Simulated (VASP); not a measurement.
Input of a VASP 6.6.1 run:

INCAR

```
  ALGO = Normal
  EDIFF = 1E-7
  ENCUT = 520
  GGA = PS
  ISIF = 2
  ISMEAR = 0
  LASPH = T
  LCHARG = F
  LREAL = F
  LWAVE = F
  NBANDS = 18
  NELM = 100
  PREC = Accurate
  SIGMA = 0.1
```

KPOINTS

```
k-points
0
Gamma
  14 14 10
```

Contents of POSCAR:

```
P
1.0
    1.6584240491     -5.1457595803      0.0000000000
    1.6584240491      5.1457595803      0.0000000000
    0.0000000000      0.0000000000      4.1992655767
P
4
Direct
    0.8947436389      0.1052563611      0.0730060249
    0.6052563611      0.3947436389      0.5730060249
    0.1052563611      0.8947436389      0.9269939751
    0.3947436389      0.6052563611      0.4269939751
```

Potentials or basis: VASP PAW PBE potentials, release 64 (P).

Command:

```sh
$ cat potpaw_PBE.64/P/POTCAR > POTCAR
$ mpirun -np 1 vasp_std > vasp.out
```

Q: Predict the pressure.

A: -0.1 GPa.

Q: Predict the band gap on the k mesh.

A: Zero (bands 10 and 11 overlap by 0.27 eV).

Q: Estimate the largest force.

A: 0.031 eV/Å.

Forces in eV/Å, atoms in the order of the input:
```
P    0.000 -0.025  0.019
P    0.000  0.025  0.019
P    0.000  0.025 -0.019
P    0.000 -0.025 -0.019
```

Caveat: the PAW data sets were made with another functional, which shifts forces and pressure a little.

Timing: the PBEsol single point behind this (4 atoms in its input) needed 2.7 min of wall time on one MPI rank of Intel Xeon 6975P-C (Granite Rapids). The host was shared with other jobs.
